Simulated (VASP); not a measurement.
Runs of VASP 6.6.1 on AgF. It takes space group F-43m (No. 216, cubic). Conventional cell: a = 5.348 Å, b = 5.348 Å, c = 5.348 Å, α = 90.00°, β = 90.00°, γ = 90.00°. Ag (site symmetry -43m) has 4 F at 2.32 Å within 3.1 Å. F (site symmetry -43m) has 4 Ag at 2.32 Å within 3.1 Å. 

| level | k mesh | cutoff (eV) | smearing | grid for exact exchange (PRECFOCK) | share of exact exchange | screening parameter | gap on the mesh (eV) | pressure (GPa) |
| --- | --- | --- | --- | --- | --- | --- | --- | --- |
| HSE06 | 4 × 4 × 4 | 520 | fermi-dirac 0.02 eV | Normal | 0.25 | 0.2079 1/Å | (a) | 2.2 |
| PBEsol | 6 × 6 × 6 | 600 | fermi-dirac 0.02 eV | - | - | - | none | -1.0 |
| PBEsol | 6 × 6 × 6 | 600 | methfessel-paxton 0.05 eV | - | - | - | none | -1.0 |
| PBEsol | 3 × 3 × 3 | 600 | fermi-dirac 0.02 eV | - | - | - | none | -1.4 |
| PBE-based global hybrid with 5 % exact exchange | 4 × 4 × 4 | 520 | fermi-dirac 0.02 eV | Normal | 0.05 | - | 0.54 | (b) |
| PBEsol | 5 × 5 × 5 | 600 | fermi-dirac 0.02 eV | - | - | - | none | -1.0 |
| PBE-based screened hybrid with 50 % exact exchange | 4 × 4 × 4 | 520 | fermi-dirac 0.02 eV | Normal | 0.5 | 0.1 1/Å | 4.56 | 1.4 |

Alike in all rows: task single point; potentials or basis VASP PAW PBE potentials, release 64 (Ag, F); no spin polarisation; cell as given.

Problem. Fill in the values left out.

Solution. (a) 1.85; (b) 2.7.

Caveats: some runs use coarse meshes; the structure was generated, so it needn't be the stable form of AgF; the PAW data sets were made with another functional, which shifts forces and pressure a little; semilocal functionals underestimate gaps, and a narrow one can read as zero (at least some runs).

A k mesh can miss the band edges, and the runs leave out spin-orbit coupling on Ag.

A gap of «none» marks levels without a gap at the run's occupations.

Run times: 7 timed runs behind this (inputs of 2 atoms) took 5.2 s to 8.8 min of wall time each (median 15 s), on one MPI rank of Intel Xeon (Emerald Rapids) or Intel Xeon 8481C. For example: PBEsol single point (4 runs), 5.2 to 15 s each; HSE06 single point, 2.7 min. Launch command: `mpirun -np 1 vasp_std > vasp.out`. This isn't a like-for-like benchmark. The hosts were shared with other jobs, which can slow a run.
